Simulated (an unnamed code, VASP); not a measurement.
## One calculation of Be2C, two programs

Contents of INCAR:

```
  ALGO = Normal
  EDIFF = 1E-6
  ENCUT = 600
  GGA = PS
  GGA_COMPAT = False
  ISIF = 2
  ISMEAR = -1
  LASPH = True
  LCHARG = False
  LREAL = False
  LWAVE = False
  NBANDS = 11
  NELM = 120
  PREC = Accurate
  SIGMA = 0.05
```

The input KPOINTS:

```
k-points
0
Gamma
  11 11 11
```

The input POSCAR:

```
Be2C
1.0
    0.0000000000      2.1650000000      2.1650000000
    2.1650000000      0.0000000000      2.1650000000
    2.1650000000      2.1650000000      0.0000000000
C Be
1 2
Direct
    0.0000000000      0.0000000000      0.0000000000
    0.7500000000      0.7500000000      0.7500000000
    0.2500000000      0.2500000000      0.2500000000
```

input.yaml

```yaml
crystal:
  lattice:
    - [0.0, 2.165, 2.165]
    - [2.165, 0.0, 2.165]
    - [2.165, 2.165, 0.0]
  atoms:
    - { symbol: C, position: [0.0, 0.0, 0.0] }
    - { symbol: Be, position: [0.75, 0.75, 0.75] }
    - { symbol: Be, position: [0.25, 0.25, 0.25] }
hamiltonian:
  xc: pbesol
  pseudopotentials: { kind: paw }
kpoints:
  mp_grid: { grid: [11, 11, 11] }
scf:
  occupations: { method: fermi_dirac, width: 0.05 }
output:
  forces: true
  stress: true
  eigenvalues: true
  write_density: true
  write_potential: true
  elf: true
  volumetric_format: npy
```

Alike in both runs: task single point; functional PBEsol; k mesh 11 × 11 × 11; occupations fermi-dirac, width 0.05 eV; no spin polarisation.

```csv
,VASP,unnamed code
version,VASP 6.6.1,unnamed code
potentials or method,"VASP PAW PBE potentials, release 64 (C, Be)",unnamed-code PAW
plane-wave cutoff (eV),600,420
valence electrons in the cell,8,8
```

The unnamed code gave:

| Property | Result |
| --- | --- |
| gap on the k mesh at the Fermi level (eV) | 1.17 |
| least direct gap on the mesh (eV) | 4.09 |
| pressure (GPa) | -2.7 |

Task: Which values does VASP return?

Result: gap on the k mesh at the Fermi level (eV): 1.16; least direct gap on the mesh (eV): 4.08; pressure (GPa): -2.1.

VASP's potentials were made for PBE, not for PBEsol.

Noted on the unnamed code's run: odd divisions of the mesh miss points on the zone boundary, where band edges often lie, so the gap on the mesh can be too wide.

Time and hardware:

- unnamed code: 0.97 s of wall time on 1 thread of an Intel Xeon at 2.3 GHz, started by `dft run input.yaml --threads 1 --pin off --max-ram 3584MiB --backend cpu --events-out ev --progress --plain --runs-dir out`.

Each time is that of a single run on a host shared with other jobs, which can slow it. A run may also have computed things that aren't shown. The unnamed code was a development build. These times show the scale of the cost.
